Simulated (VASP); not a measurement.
Input of a VASP 6.6.1 run:

The input INCAR:

```
PREC = Accurate
ENCUT = 500
EDIFF = 1E-6
ISMEAR = 0
SIGMA = 0.02
LREAL = False
LASPH = True
NELM = 120
ALGO = Normal
ISIF = 2
LWAVE = False
LCHARG = True
GGA = PE
LELF = True
LVHAR = True
NBANDS = 16
GGA_COMPAT = False
```

File KPOINTS:

```
regular mesh
0
Gamma
  8 8 8
```

The input POSCAR:

```
ZnS
1.0
    0.0000000000      2.7488388670      2.7488388670
    2.7488388670      0.0000000000      2.7488388670
    2.7488388670      2.7488388670      0.0000000000
Zn S
1 1
Direct
    0.2500000000      0.2500000000      0.2500000000
    0.0000000000      0.0000000000      0.0000000000
```

Potentials or basis: VASP PAW PBE potentials, release 64 (Zn, S).

Launch:

```sh
$ cat potpaw_PBE.64/Zn/POTCAR potpaw_PBE.64/S/POTCAR > POTCAR
$ mpirun -np 1 vasp_std > vasp.out
```

(1) Predict the band gap on the k mesh.

(2) Estimate the pressure.

Answers

(1) 1.89 eV.

(2) -1.8 GPa.

Run time: the PBE single point behind this (2 atoms in its input) took 17 s on one MPI rank of Intel Xeon (Emerald Rapids). The host was shared with other jobs.
